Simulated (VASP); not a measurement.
# ZrS2 in VASP: a series of runs

The runs below take ZrS2 through single point, with PBE+D3(BJ).

Program: VASP 6.6.1. These are calculated values, not measurements. Logs are shortened: lines on timing, memory, paths and dates and some standing lists are left out, and cuts for length are marked.

## (1) The cell of the first run

The cell holds a slab with vacuum, 3 atoms: a = 3.528 Å, b = 3.528 Å, c = 32.000 Å, α = 90.00°, β = 90.00°, γ = 120.00°.

## (2) Single point, PBE+D3(BJ)

The input, INCAR:

```
PREC = Accurate ; ENCUT = 400
EDIFF = 1E-6 ; ISMEAR = 0
SIGMA = 0.02 ; LREAL = F
LASPH = T ; NELM = 120
ALGO = Normal ; ISIF = 2
LWAVE = F ; LCHARG = F
LDIPOL = T ; IDIPOL = 3
DIPOL = 0.5 0.5 0.500 ; GGA = PE
IVDW = 12 ; NBANDS = 19
GGA_COMPAT = F ; NELMDL = -8
```

The input, KPOINTS:

```
Automatic mesh
0
Gamma
  9 9 1
```

The input, POSCAR:

```
ZrS2
1.0
    3.5280000000      0.0000000000      0.0000000000
   -1.7640000000      3.0553376246      0.0000000000
    0.0000000000      0.0000000000     32.0000000000
Zr S
1 2
Direct
    0.0000000000      0.0000000000      0.5000000000
    0.3333333333      0.6666666667      0.5426250000
    0.6666666667      0.3333333333      0.4573750000
```

Potentials or basis: VASP PAW PBE potentials, release 64 (Zr_sv, S).

The run is started by

```
cat potpaw_PBE.64/Zr_sv/POTCAR potpaw_PBE.64/S/POTCAR > POTCAR
mpirun -np 1 vasp_std > vasp.out
```

OUTCAR:

```text
PREC = Accurate
   ENCUT = 400
   EDIFF = 1E-6
   ISMEAR = 0
   LREAL = F
   LASPH = T
   NELM = 120
   ISIF = 2
   GGA = PE
   IVDW = 12
   NELMDL = -8
 IVDW          = 12

 ion  position               nearest neighbor table
   1  0.000  0.000  0.500-   2 2.45   3 2.45   3 2.45   2 2.45   3 2.45   2 2.45
   2  0.333  0.667  0.543-   1 2.45   1 2.45   1 2.45
   3  0.667  0.333  0.457-   1 2.45   1 2.45   1 2.45

  LATTYP: Found a hexagonal cell.
 ALAT       =     3.5280000000
 C/A-ratio  =     9.0702947846

  Lattice vectors:

 A1 = (   3.5280000000,   0.0000000000,   0.0000000000)
 A2 = (  -1.7640000000,   3.0553376246,   0.0000000000)
 A3 = (   0.0000000000,   0.0000000000,  32.0000000000)

Analysis of symmetry for initial positions (statically):
=====================================================================
 Subroutine PRICEL returns:
 Original cell was already a primitive cell.

 Routine SETGRP: Setting up the symmetry group for a
 hexagonal supercell.

 Subroutine GETGRP returns: Found 12 space group operations
 (whereof 12 operations were pure point group operations)
 out of a pool of 24 trial point group operations.

The static configuration has the point symmetry D_3d.

Analysis of symmetry for dynamics (positions and initial velocities):
=====================================================================
 Subroutine PRICEL returns:
 Original cell was already a primitive cell.

 Routine SETGRP: Setting up the symmetry group for a
 hexagonal supercell.

 Subroutine GETGRP returns: Found 12 space group operations
 (whereof 12 operations were pure point group operations)
 out of a pool of 24 trial point group operations.

The dynamic configuration has the point symmetry D_3d.

 Subroutine INISYM returns: Found 12 space group operations
 (whereof 12 operations are pure point group operations),
 and found     1 'primitive' translations

----------------------------------------------------------------------------------------

                                     Primitive cell

  volume of cell :     344.9354

  direct lattice vectors                    reciprocal lattice vectors
     3.528000000  0.000000000  0.000000000     0.283446712  0.163648035  0.000000000
    -1.764000000  3.055337625  0.000000000     0.000000000  0.327296071  0.000000000
     0.000000000  0.000000000 32.000000000     0.000000000  0.000000000  0.031250000

  length of vectors
     3.528000000  3.528000000 32.000000000     0.327296071  0.327296071  0.031250000

  position of ions in fractional coordinates (direct lattice)
     0.000000000  0.000000000  0.500000000
     0.333333333  0.666666667  0.542625000
     0.666666667  0.333333333  0.457375000

  ion indices of the primitive-cell ions
   primitive index   ion index
                 1           1
                 2           2
                 3           3

----------------------------------------------------------------------------------------

 KPOINTS: Automatic mesh

Automatic generation of k-mesh.
 Grid dimensions read from file:
 generate k-points for:    9    9    1

 Generating k-lattice:

  Cartesian coordinates                     Fractional coordinates (reciprocal lattice)
     0.031494079  0.018183115  0.000000000     0.111111111  0.000000000  0.000000000
     0.000000000  0.036366230  0.000000000     0.000000000  0.111111111  0.000000000
     0.000000000  0.000000000  0.031250000     0.000000000  0.000000000  1.000000000

  Length of vectors
     0.036366230  0.036366230  0.031250000

  Shift w.r.t. Gamma in fractional coordinates (k-lattice)
     0.000000000  0.000000000  0.000000000

 Subroutine IBZKPT returns following result:
 ===========================================

 Found     12 irreducible k-points:

 Following reciprocal coordinates:
            Coordinates               Weight
  0.000000  0.000000  0.000000      1.000000
  0.111111 -0.000000  0.000000      6.000000
  0.222222 -0.000000  0.000000      6.000000
  0.333333 -0.000000  0.000000      6.000000
  0.444444 -0.000000  0.000000      6.000000
  0.111111  0.111111  0.000000      6.000000
  0.222222  0.111111  0.000000     12.000000
  0.333333  0.111111  0.000000     12.000000
  0.444444  0.111111  0.000000      6.000000
  0.222222  0.222222  0.000000      6.000000
  0.333333  0.222222  0.000000     12.000000
  0.333333  0.333333  0.000000      2.000000
   k-points           NKPTS =     12   k-points in BZ     NKDIM =     12   number of bands    NBANDS=     19
   number of dos      NEDOS =    301   number of ions     NIONS =      3
   total plane-waves  NPLWV = 120960
   dimension x,y,z NGX =    24 NGY =   24 NGZ =  210
   dimension x,y,z NGXF=    48 NGYF=   48 NGZF=  420
   ions per type =               1   2
   NGX,Y,Z   is equivalent  to a cutoff of  11.31, 11.31, 10.91 a.u.
   NGXF,Y,Z  is equivalent  to a cutoff of  22.62, 22.62, 21.82 a.u.
 SYSTEM =  unknown system
   PREC   = accura    normal or accurate (medium, high low for compatibility)
   ISTART =      0    job   : 0-new  1-cont  2-samecut
   ICHARG =      2    charge: 1-file 2-atom 10-const
   ISPIN  =      1    spin polarized calculation?
   LNONCOLLINEAR =      F non collinear calculations
   LSORBIT =      F    spin-orbit coupling
   LASPH  =      T    aspherical Exc in radial PAW
   ENCUT  =  400.0 eV  29.40 Ry    5.42 a.u.   5.75  5.75 52.18*2*pi/ulx,y,z
   NELM   =    120;   NELMIN=  2; NELMDL= -8     # of ELM steps
   EDIFF  = 0.1E-05   stopping-criterion for ELM
   LREAL  =      F    real-space projection
   EDIFFG = 0.1E-04   stopping-criterion for IOM
   NSW    =      0    number of steps for IOM
   IBRION =     -1    ionic relax: 0-MD 1-quasi-New 2-CG
   NFREE  =      0    steps in history (QN), initial steepest desc. (CG)
   ISIF   =      2    stress and relaxation
   ISYM   =      2    0-nonsym 1-usesym 2-fastsym
   POTIM  = 0.5000    time-step for ionic-motion
   TEBEG  =    0.0;   TEEND  =   0.0 temperature during run
   PSTRESS=    0.0 pullay stress
   NELECT =      24.0000    total number of electrons
   NUPDOWN=      -1.0000    fix difference up-down
   EMIN   =  10.00;   EMAX   =-10.00  energy-range for DOS
   EFERMI =   0.00;   METHOD = LEGACY
   ISMEAR =     0;   SIGMA  =   0.02  broadening in eV -4-tet -1-fermi 0-gaus
   EFERMI_NEDOS =   21; number of points for ismear=-14 and -15
   IALGO  =     38    algorithm
   IMIX   =      4    mixing-type and parameters
     AMIX     =   0.40;   BMIX     =  1.00
     AMIX_MAG =   1.60;   BMIX_MAG =  1.00
  volume/ion in A,a.u.               =     114.98       775.91
  Fermi-wavevector in a.u.,A,eV,Ry     =   0.673337  1.272423  6.168651  0.453383
  Thomas-Fermi vector in A             =   1.749727
   LORBIT       =      0    0 simple, 1 ext, 2 COOP (PROOUT), +10 PAW based schemes
   GGA     = PE    functional components
   LHFCALC =     F    Hartree Fock is set to
   AEXX    =    0.0000 exact exchange contribution
   IVDW    =    12    specifies the selected vdW correction
   LEPSILON=     F    determine dielectric tensor
   LRPA    =     F    only Hartree local field effects (RPA)
 non-spin polarized calculation
 Gauss-broadening in eV      SIGMA  =   0.02
  energy-cutoff  :      400.00
  volume of cell :      344.94
 maximum number of plane-waves:      6292
 NGX is ok and might be reduce to    24
   NGX = 11   NGY = 11   NGZ =105

 number of electron      23.9999999 magnetization

 dipolmoment           0.000000      0.000000     -0.000000 electrons x Angstroem

 Free energy of the ion-electron system (eV)
  ---------------------------------------------------
  ext. energy  EPLUGINS =         0.00000000
  ---------------------------------------------------
  free energy    TOTEN  =       -20.97635234 eV

  energy without entropy =      -20.97635234  energy(sigma->0) =      -20.97635234

 E-fermi :  -3.8818     XC(G=0):  -2.1115

 val. band max:       -4.0961499506   @ k =   0.0000   0.0000   0.0000
 cond. band min:      -2.9104313451   @ k =   0.4444  -0.0000   0.0000
 fundamental gap:      1.1857186055
 Fermi energy:        -3.8818272276

 k-point     1 :       0.0000    0.0000    0.0000
  band No.  band energies     occupation
      1     -52.5394      2.00000
      2     -30.7440      2.00000
      3     -30.5024      2.00000
      4     -30.5024      2.00000
      5     -17.0881      2.00000
      6     -15.5359      2.00000
[... 11 lines left out ...]
     18       1.8593      0.00000
     19       1.8594      0.00000

 k-point     2 :       0.1111   -0.0000    0.0000
  band No.  band energies     occupation
      1     -52.5353      2.00000
      2     -30.7320      2.00000
      3     -30.5563      2.00000
      4     -30.5135      2.00000
      5     -16.9244      2.00000
      6     -15.5798      2.00000
[... 11 lines left out ...]
     18       1.8196      0.00000
     19       1.9494      0.00000

 k-point     3 :       0.2222   -0.0000    0.0000
  band No.  band energies     occupation
      1     -52.5248      2.00000
      2     -30.7059      2.00000
      3     -30.6850      2.00000
      4     -30.5413      2.00000
      5     -16.5056      2.00000
      6     -15.6764      2.00000
[... 11 lines left out ...]
     18       2.4528      0.00000
     19       2.6412      0.00000

 k-point     4 :       0.3333   -0.0000    0.0000
  band No.  band energies     occupation
      1     -52.5128      2.00000
      2     -30.8376      2.00000
      3     -30.6647      2.00000
      4     -30.5726      2.00000
      5     -16.1372      2.00000
      6     -15.6266      2.00000
[... 143 lines left out ...]
     18       3.7658      0.00000
     19       3.9434      0.00000

 k-point    11 :       0.3333    0.2222    0.0000
  band No.  band energies     occupation
      1     -52.5016      2.00000
      2     -30.8728      2.00000
      3     -30.7055      2.00000
      4     -30.6321      2.00000
      5     -15.8279      2.00000
      6     -15.4994      2.00000
[... 11 lines left out ...]
     18       4.0191      0.00000
     19       4.7091      0.00000

 k-point    12 :       0.3333    0.3333    0.0000
  band No.  band energies     occupation
      1     -52.4995      2.00000
      2     -30.8048      2.00000
      3     -30.8048      2.00000
      4     -30.6268      2.00000
      5     -15.6243      2.00000
      6     -15.6243      2.00000
[... 11 lines left out ...]
     18       4.9967      0.00000
     19       5.0038      0.00000

------------------------ aborting loop because EDIFF is reached ----------------------------------------

 vacuum level on the upper side and lower side of the slab       (xc-potential included)        -0.006        -0.006

 Edisp (eV)   -0.80712

 E8    (eV) :    -0.3663

  FORCE on cell =-STRESS in cart. coord.  units (eV):
  Direction    XX          YY          ZZ          XY          YZ          ZX
  --------------------------------------------------------------------------------------
  -------------------------------------------------------------------------------------
  Total       6.02644     6.02644     5.54253    -0.00000     0.00000    -0.00000
  in kB      27.99200    27.99200    25.74430    -0.00000     0.00000    -0.00000
  external pressure =       27.24 kB  Pullay stress =        0.00 kB

 VOLUME and BASIS-vectors are now :
 -----------------------------------------------------------------------------
  energy-cutoff  :      400.00
  volume of cell :      344.94
      direct lattice vectors                 reciprocal lattice vectors
     3.528000000  0.000000000  0.000000000     0.283446712  0.163648035  0.000000000
    -1.764000000  3.055337625  0.000000000     0.000000000  0.327296071  0.000000000
     0.000000000  0.000000000 32.000000000     0.000000000  0.000000000  0.031250000

 POSITION                                       TOTAL-FORCE (eV/Angst)
 -----------------------------------------------------------------------------------
      0.00000      0.00000     16.00000        -0.000000      0.000000      0.000000
     -0.00000      2.03689     17.36400        -0.000000      0.000000      2.051587
      1.76400      1.01845     14.63600         0.000000      0.000000     -2.051587
 -----------------------------------------------------------------------------------
    total drift:                               -0.000000      0.000000      0.000000

  FREE ENERGIE OF THE ION-ELECTRON SYSTEM (eV)
  ---------------------------------------------------
  free  energy   TOTEN  =       -21.7834696195 eV

  energy  without entropy=      -21.7834696195  energy(sigma->0) =      -21.78346962

 vacuum level on the upper side and lower side of the slab         2.093         2.093
```

Wall time 2 min (1 thread of Intel Xeon (Emerald Rapids), shared host); peak memory 0.35 GiB.

What came out:

| Property | Result |
| --- | --- |
| Free energy | -21.7835 eV |
| Largest force | 2.052 eV/Å |
| Band gap on the k mesh | 1.19 eV (least direct gap 1.65 eV) |
| Dispersion energy per atom | -0.269 eV |

Forces in eV/Å, atoms in the order of the input:
```
Zr   0.000  0.000  0.000
S    0.000  0.000  2.052
S    0.000  0.000 -2.052
```

## (3) Single point, PBE+D3(BJ)

This run uses another cell than the first one.

The input, INCAR:

```
PREC = Accurate
ENCUT = 400
EDIFF = 1E-6
ISMEAR = 0
SIGMA = 0.02
LREAL = False
LASPH = True
NELM = 120
ALGO = Normal
ISIF = 2
LWAVE = False
LCHARG = False
LDIPOL = True
IDIPOL = 3
DIPOL = 0.5 0.5 0.500
GGA = PE
IVDW = 12
NBANDS = 19
GGA_COMPAT = False
NELMDL = -8
```

KPOINTS is that of step 2.

The input, POSCAR:

```
ZrS2
1.0
    3.8320000000      0.0000000000      0.0000000000
   -1.9160000000      3.3186093473      0.0000000000
    0.0000000000      0.0000000000     32.0000000000
Zr S
1 2
Direct
    0.0000000000      0.0000000000      0.5000000000
    0.3333333333      0.6666666667      0.5465781250
    0.6666666667      0.3333333333      0.4534218750
```

Potentials or basis: VASP PAW PBE potentials, release 64 (Zr_sv, S).

The run is started by

```
cat potpaw_PBE.64/Zr_sv/POTCAR potpaw_PBE.64/S/POTCAR > POTCAR
mpirun -np 1 vasp_std > vasp.out
```

OUTCAR:

```text
PREC = Accurate
   ENCUT = 400
   EDIFF = 1E-6
   ISMEAR = 0
   LREAL = False
   LASPH = True
   NELM = 120
   ISIF = 2
   GGA = PE
   IVDW = 12
   NELMDL = -8
 IVDW          = 12

 ion  position               nearest neighbor table
   1  0.000  0.000  0.500-   2 2.67   3 2.67   2 2.67   3 2.67   3 2.67   2 2.67
   2  0.333  0.667  0.547-   1 2.67   1 2.67   1 2.67
   3  0.667  0.333  0.453-   1 2.67   1 2.67   1 2.67

  LATTYP: Found a hexagonal cell.
 ALAT       =     3.8320000000
 C/A-ratio  =     8.3507306889

  Lattice vectors:

 A1 = (   3.8320000000,   0.0000000000,   0.0000000000)
[... 452 lines left out ...]
  --------------------------------------------------------------------------------------
  -------------------------------------------------------------------------------------
  Total      -4.90347    -4.90347    -3.27855    -0.00000     0.00000     0.00000
  in kB     -19.30556   -19.30556   -12.90806    -0.00000     0.00000     0.00000
  external pressure =      -17.17 kB  Pullay stress =        0.00 kB

 VOLUME and BASIS-vectors are now :
 -----------------------------------------------------------------------------
  energy-cutoff  :      400.00
  volume of cell :      406.94
      direct lattice vectors                 reciprocal lattice vectors
     3.832000000  0.000000000  0.000000000     0.260960334  0.150665519  0.000000000
    -1.916000000  3.318609347  0.000000000     0.000000000  0.301331038  0.000000000
     0.000000000  0.000000000 32.000000000     0.000000000  0.000000000  0.031250000

 POSITION                                       TOTAL-FORCE (eV/Angst)
 -----------------------------------------------------------------------------------
      0.00000      0.00000     16.00000        -0.000000     -0.000000      0.000000
     -0.00000      2.21241     17.49050         0.000000     -0.000000     -1.086458
      1.91600      1.10620     14.50950        -0.000000      0.000000      1.086458
 -----------------------------------------------------------------------------------
    total drift:                                0.000000     -0.000000     -0.000000

  FREE ENERGIE OF THE ION-ELECTRON SYSTEM (eV)
  ---------------------------------------------------
  free  energy   TOTEN  =       -21.8773052916 eV

  energy  without entropy=      -21.8773052916  energy(sigma->0) =      -21.87730529

 vacuum level on the upper side and lower side of the slab         1.870         1.870
```

stdout:

```text
POSCAR found type information on POSCAR ZrS
 POSCAR found :  2 types and       3 ions
 scaLAPACK will be used
 LDA part: xc-table for (Slater+PW92), standard interpolation
 POSCAR, INCAR and KPOINTS ok, starting setup
 FFT: planning ... GRIDC
 FFT: planning ... GRID_SOFT
 FFT: planning ... GRID
 WAVECAR not read
 entering main loop
```

It took 3.6 min on 1 thread of Intel Xeon (Emerald Rapids), shared host; peak memory 0.42 GiB.

What came out:

| Quantity | Value |
| --- | --- |
| Free energy | -21.8773 eV |
| Largest force | 1.086 eV/Å |
| Band gap on the k mesh | 1.29 eV (least direct gap 1.67 eV) |
| Dispersion energy per atom | -0.219 eV |

Forces on the atoms (eV/Å):
```
Zr   0.000  0.000  0.000
S    0.000  0.000 -1.086
S    0.000  0.000  1.086
```
